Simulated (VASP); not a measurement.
## Zn2B3: single point with PBE

The system is Zn2B3.

```
Zn B
1.0
     1.42085    0.82033    7.52454
    -1.42085    0.82033    7.52454
     0.00000   -1.64066    7.52454
Zn B
2 3
Direct
  0.17723 0.17723 0.17723
  0.61242 0.61242 0.61242
  0.39495 0.39495 0.39495
  0.75418 0.75418 0.75418
  0.03622 0.03622 0.03622
```

The cell was generated, and may not be a known phase.

```yaml
Program: VASP 6.6.1
Task: single point
Functional: PBE
Potentials_or_basis: VASP PAW PBE potentials, release 64 (Zn, B)
Cutoff: 500 eV
k_mesh: 6 × 6 × 6
Occupations: gaussian, width 0.2 eV
Spin: no spin polarisation
```

| Quantity | Value |
| --- | --- |
| Pressure | 0.4 GPa |
| Largest force | 0.032 eV/Å |
| Band gap on the k mesh | zero (an odd number of electrons rules out a gap without spin polarisation) |

Forces on the atoms (eV/Å):
```
Zn   0.000  0.000  0.011
Zn   0.000  0.000  0.008
B    0.000  0.000  0.003
B    0.000  0.000 -0.032
B    0.000  0.000  0.009
```

Stress tensor (GPa, compression positive):
```
0.29 0.00 0.00
0.00 0.29 0.00
0.00 0.00 0.71
```

Levels at points of the mesh, in eV from the Fermi level:
| k point | band 15 | band 16 | band 17 | band 18 | band 19 | band 20 |
| --- | --- | --- | --- | --- | --- | --- |
| (0.00, 0.00, 0.00) | -1.71 | -0.71 | -0.71 | 0.80 | 0.80 | 7.59 |
| (0.50, 0.00, 0.00) | -3.53 | -2.06 | -1.79 | 1.38 | 2.71 | 3.62 |
| (0.50, 0.50, 0.00) | -4.03 | -1.36 | -0.75 | -0.24 | 1.88 | 2.93 |
| (0.50, 0.50, 0.50) | -0.71 | -0.71 | 0.80 | 0.80 | 2.58 | 3.13 |

It took 2.7 min on 1 thread of Intel Xeon 8481C (shared host), peak memory 0.4 GiB.

Caveat: the k points lie up to 0.43 Å⁻¹ apart, too coarse for converged energies and pressures of a metal; an odd number of electrons without spin polarisation forces a metal; a magnetic or distorted state may lie lower.
